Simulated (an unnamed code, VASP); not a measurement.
## HfBeC2N: VASP beside the unnamed code

```
Hf Be C N
1.0
     3.21342    0.00000    0.00000
     0.00000    4.82256    0.00000
    -0.16447    0.00000    6.42915
Hf Be C N
2 2 4 2
Cartesian
  1.8380 4.8140 1.3524
  1.7557 0.0086 4.5670
  0.0876 2.9498 3.0558
  0.0054 1.8727 6.2704
  2.5094 2.3893 1.5891
  2.4272 2.4332 4.8036
  1.5988 2.4469 0.6688
  1.5166 2.3756 3.8834
  0.1504 4.6803 2.9911
  0.0682 0.1422 6.2057
```

Change from the starting cell: the structure that the rattled cell fell into.

Alike in both runs: task relaxation of cell and atoms; functional PBE; k mesh 6 × 4 × 4; occupations gaussian, width 0.1 eV; no spin polarisation.

|  | VASP | unnamed code |
| --- | --- | --- |
| version | VASP 6.6.1 | unnamed code |
| potentials or method | VASP PAW PBE potentials, release 64 (Hf_pv, Be, C, N) | scalar-relativistic, plane waves, PAW |
| plane-wave cutoff (eV) | 600 | 420 |
| valence electrons in the cell | 50 | 82 |

|  | VASP | unnamed code | unnamed code less VASP |
| --- | --- | --- | --- |
| gap on the k mesh at the Fermi level, each at its own relaxed structure (eV) | none | none | - |
| relaxed volume (Å³/atom) | 9.83 | 9.91 | +0.086 |
| relaxed length of the cell vector where the two differ most in proportion (Å) | 4.767 | 4.790 | +0.0227 |

A gap of «none» marks a metal or a gap that the smearing closes. VASP's potentials hold 50 valence electrons a cell and the unnamed code's 82, so a difference there can come from the potentials and not from the codes.

Spin-orbit coupling is off throughout.

Cost of the runs:

- unnamed code: 67 s of wall time on 1 thread of an Intel Xeon Platinum 8488C (Sapphire Rapids), started by `dft run input.yaml --threads 1 --pin off --max-ram 2048MiB --backend cpu --events-out ev --progress --plain --runs-dir out`.

Each time is that of a single run on a shared host, so it is rough. The unnamed code's time covers its whole relaxation, of 5 steps. The unnamed code was a development build. These times show the scale of the cost.
